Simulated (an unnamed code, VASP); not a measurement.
## Two plane-wave programs on BiTe

File INCAR:

```
SYSTEM = BiTe
ALGO = Normal ; EDIFF = 1E-7
ENCUT = 520 ; GGA = PE
ISIF = 2 ; ISMEAR = 0
LASPH = .True. ; LCHARG = .False.
LREAL = .False. ; LWAVE = .False.
NBANDS = 29 ; NELM = 60
PREC = Accurate ; SIGMA = 0.1
```

Contents of KPOINTS:

```
k-points
0
Gamma
  6 6 2
  0 0 0
```

File POSCAR:

```
BiTe
1.0
    4.8123016800      0.0000000000      0.0000000000
   -2.4061508400      4.1675755100      0.0000000000
    0.0000000000      0.0000000000      7.8961988700
Bi Te
2 2
Direct
    0.3333333300      0.6666666700      0.3746354300
    0.6666666700      0.3333333300      0.8746354300
    0.3333333300      0.6666666700      0.0003645600
    0.6666666700      0.3333333300      0.5003645600
```

Input for the unnamed code:

```yaml
crystal:
  lattice:
    - [4.81230168, 0.0, 0.0]
    - [-2.40615084, 4.16757551, 0.0]
    - [0.0, 0.0, 7.89619887]
  atoms:
    - { symbol: Bi, position: [0.33333333, 0.66666667, 0.37463543] }
    - { symbol: Bi, position: [0.66666667, 0.33333333, 0.87463543] }
    - { symbol: Te, position: [0.33333333, 0.66666667, 0.00036456] }
    - { symbol: Te, position: [0.66666667, 0.33333333, 0.50036456] }
basis:
  ecutwfc: 420
kpoints:
  mp_grid: { grid: [6, 6, 2] }
hamiltonian:
  xc: pbe
scf:
  occupations: { method: gaussian, width: 0.1 }
  lower_state_search: "off"
output:
  forces: true
  stress: true
  eigenvalues: true
```

Change from the starting cell: species swapped into the CdTe type (P6_3mc, No. 186).

Alike in both runs: task single point; functional PBE; k mesh 6 × 6 × 2; occupations gaussian, width 0.1 eV; no spin polarisation.

|  | VASP | unnamed code |
| --- | --- | --- |
| version | VASP 6.6.1 | unnamed code |
| potentials or method | VASP PAW PBE potentials, release 64 (Bi_d, Te) | scalar-relativistic, plane waves, PAW |
| plane-wave cutoff (eV) | 520 | 420 |
| valence electrons in the cell | 42 | 62 |

```tsv
	VASP	unnamed code	unnamed code less VASP
gap on the k mesh at the Fermi level (eV)	none	none	-
pressure (GPa)	7.4	7.4	+0.04
traceless stress, the component that is largest in VASP (GPa)	-1.02	-1.02	-0.007
rms of the force components (eV/Å)	0.196	0.196	-0.0001
```

Atom by atom the forces differ by 0.000 eV/Å (rms over components). A gap of «none» marks a metal or a gap that the smearing closes. VASP's potentials hold 42 valence electrons a cell and the unnamed code's 62, so a difference there can come from the potentials and not from the codes.

The k mesh is coarse, so the values compare programs but aren't converged. Neither program's run includes spin-orbit coupling.

Cost of the runs:

- unnamed code: 4.2 s of wall time on 1 thread of an Intel Xeon Platinum 8488C (Sapphire Rapids), started by `dft run input.yaml --threads 1 --pin off --max-ram 2560MiB --backend cpu --events-out ev --progress --plain --runs-dir out`.

Each time is that of a single run on a host shared with other jobs, which can slow it. A time includes anything else that the run computed. The unnamed code was a development build.
